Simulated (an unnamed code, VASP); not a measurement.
Pt in VASP and in the unnamed code

The input INCAR:

```
PREC = Accurate
ENCUT = 500
EDIFF = 1E-7
ISMEAR = 0
SIGMA = 0.1
LREAL = False
LASPH = True
NELM = 120
ALGO = Normal
ISIF = 3
LWAVE = False
LCHARG = False
GGA = PE
IBRION = 2
NSW = 100
EDIFFG = -0.002
GGA_COMPAT = False
NELMIN = 4
```

The input KPOINTS:

```
Automatic mesh
0
Gamma
  18 18 18
```

File POSCAR:

```
Pt
1.0
    0.0000000000      1.9836070078      1.9836070078
    1.9836070078      0.0000000000      1.9836070078
    1.9836070078      1.9836070078      0.0000000000
Pt
1
Direct
    0.0000000000      0.0000000000      0.0000000000
```

Input for the unnamed code:

```yaml
crystal:
  lattice:
    - [0.0, 1.9836070086, 1.9836070086]
    - [1.9836070086, 0.0, 1.9836070086]
    - [1.9836070086, 1.9836070086, 0.0]
  atoms:
    - { symbol: Pt, position: [0.0, 0.0, 0.0] }
basis:
  ecutwfc: 420
kpoints:
  mp_grid: { grid: [18, 18, 18] }
hamiltonian:
  xc: pbe
  pseudopotentials: { kind: paw, paw: { folder: soft_1 } }
scf:
  occupations: { method: gaussian, width: 0.1 }
output:
  forces: true
  stress: true
  eigenvalues: true
relax:
  adjacent_minimum: "off"
  f_tol: 0.002
  max_steps: 80
  cell: { stress_tol: 0.02 }
```

Alike in both runs: task relaxation of cell and atoms; functional PBE; k mesh 18 × 18 × 18; occupations gaussian, width 0.1 eV; no spin polarisation.

```csv
,VASP,unnamed code
version,VASP 6.6.1,unnamed code
potentials or method,"VASP PAW PBE potentials, release 64 (Pt)","scalar-relativistic, plane waves, PAW"
plane-wave cutoff (eV),500,420
valence electrons in the cell,10,18
```

VASP gave:

```
gap on the k mesh at the Fermi level, each at its own relaxed structure (eV)  : none
relaxed volume (Å³/atom)                                                      : 15.61
relaxed length of the cell vector where the two differ most in proportion (Å) : 2.805
```

Question: What did the unnamed code give for the same quantities?

Answer: gap on the k mesh at the Fermi level, each at its own relaxed structure (eV): none; relaxed volume (Å³/atom): 15.64; relaxed length of the cell vector where the two differ most in proportion (Å): 2.807.

A gap of «none» marks a metal or a gap that the smearing closes. VASP's potentials hold 10 valence electrons a cell and the unnamed code's 18, so a difference there can come from the potentials and not from the codes.

Neither program's run includes spin-orbit coupling.

How long it took:

- unnamed code: 3 s of wall time on 4 threads of an Arm Neoverse V1, started by `dft run input.yaml --threads 4 --pin off --max-ram 12288MiB --backend cpu --events-out ev --progress --plain --runs-dir out`.

Each time is that of a single run on a host shared with other jobs, which can slow it. The unnamed code's time covers its whole relaxation, of 4 steps. The unnamed code was a development build.
